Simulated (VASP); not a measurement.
Write the native input for VASP 6.6.1 that does the following.

```yaml
Task: single point
Functional: PBE
Potentials_or_basis: VASP PAW PBE potentials, release 64 (Be, Sb, Si)
Cutoff: 520 eV
k_mesh: 6 × 6 × 4
Occupations: fermi-dirac, width 0.02 eV
Spin: no spin polarisation
Dipole_correction: no
Further_INCAR_settings: ALGO = Normal; EDIFF = 1e-06; NBANDS = 16
```

The structure of BeSiSb2 lies in POSCAR:

```
BeSiSb2
1.0
    4.1848382852      0.0000000000      0.0000000000
    0.0000000000      4.1848382852      0.0000000000
    0.0000000000      0.0000000000      5.8591079627
Be Sb Si
1 2 1
Direct
    0.0000000000      0.0000000000      0.0000000000
    0.0000000000      0.5000000000      0.2237720205
    0.5000000000      0.0000000000      0.7762279795
    0.5000000000      0.5000000000      0.5000000000
```

One way to write it, as run:

INCAR

```
PREC     = Accurate       # precision mode
ENCUT    = 520            # plane-wave cutoff, eV
EDIFF    = 1E-6           # SCF threshold, eV
ISMEAR   = -1             # smearing method
SIGMA    = 0.02           # smearing width, eV
LREAL    = F              # projectors in reciprocal space
LASPH    = T              # aspherical terms in the spheres
NELM     = 80             # most SCF steps
ALGO     = Normal         # electronic algorithm
ISIF     = 2              # what is computed and relaxed
LWAVE    = F              # write WAVECAR
LCHARG   = F              # write CHGCAR
GGA      = PE             # functional
NBANDS   = 16             # bands
```

KPOINTS

```
regular mesh
0
Gamma
  6 6 4
```

Potentials or basis: VASP PAW PBE potentials, release 64 (Be, Sb, Si).

Launch:

```sh
$ cat potpaw_PBE.64/Be/POTCAR potpaw_PBE.64/Sb/POTCAR potpaw_PBE.64/Si/POTCAR > POTCAR
$ mpirun -np 1 vasp_std > vasp.out
```

Results of the run:

```
Pressure               : -1.4 GPa
Largest force          : 0.026 eV/Å
Band gap on the k mesh : zero (bands 8 and 9 overlap by 0.10 eV)
```

Caveat: semilocal functionals underestimate gaps, and a narrow one can read as zero; spin-orbit coupling is left out, which moves the levels of the heavy elements.

Wall time 33 s on 1 thread of Intel Xeon 8481C (shared host), peak memory 0.24 GiB.
